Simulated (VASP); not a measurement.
Wanted: the native input for a VASP 6.6.1 run.

```
Task                   : single point
Functional             : PBE
Potentials or basis    : VASP PAW PBE potentials, release 64 (Al, B, P)
Cutoff                 : 500 eV
k mesh                 : 3 × 3 × 5
Occupations            : gaussian, width 0.2 eV
Spin                   : no spin polarisation
Dipole correction      : no
Further INCAR settings : ALGO = Normal; EDIFF = 1e-06; NBANDS = 26
```

The structure of AlB3P4 lies in POSCAR:

```
AlB3P4
1.0
    3.2746632918     -4.4865585903      0.0000000000
    3.2746632918      4.4865585903      0.0000000000
    0.0000000000      0.0000000000      3.2144064727
Al B P
1 3 4
Direct
    0.5000000000      0.5000000000      0.0000000000
    0.0000000000      0.5000000000      0.5000000000
    0.5000000000      0.0000000000      0.5000000000
    0.0000000000      0.0000000000      0.0000000000
    0.2300497001      0.7699502999      0.0000000000
    0.7777814147      0.7777814147      0.5000000000
    0.2222185853      0.2222185853      0.5000000000
    0.7699502999      0.2300497001      0.0000000000
```

The cell was generated, and may not be a known phase.

One way to write it, as run:

INCAR

```
SYSTEM = AlB3P4
PREC = Accurate ; ENCUT = 500
EDIFF = 1E-6 ; ISMEAR = 0
SIGMA = 0.2 ; LREAL = .FALSE.
LASPH = .TRUE. ; NELM = 120
ALGO = Normal ; ISIF = 2
LWAVE = .FALSE. ; LCHARG = .TRUE.
GGA = PE ; LELF = .TRUE.
LVHAR = .TRUE. ; NBANDS = 26
GGA_COMPAT = .FALSE.
```

KPOINTS

```
Automatic mesh
0
G
  3 3 5
  0 0 0
```

Potentials or basis: VASP PAW PBE potentials, release 64 (Al, B, P).

The run is started by

```sh
$ cat potpaw_PBE.64/Al/POTCAR potpaw_PBE.64/B/POTCAR potpaw_PBE.64/P/POTCAR > POTCAR
$ mpirun -np 1 vasp_std > vasp.out
```

Results of the run:

```yaml
Pressure: -0.3 GPa
Largest_force: 0.020 eV/Å
Band_gap_on_the_k_mesh: zero (bands 16 and 17 overlap by 1.40 eV)
```

Caveat: the k points lie up to 0.40 Å⁻¹ apart, too coarse for converged energies and pressures of a metal.

Wall time 66 s on 1 thread of AMD EPYC 7571, on a shared host, peak memory 0.17 GiB.
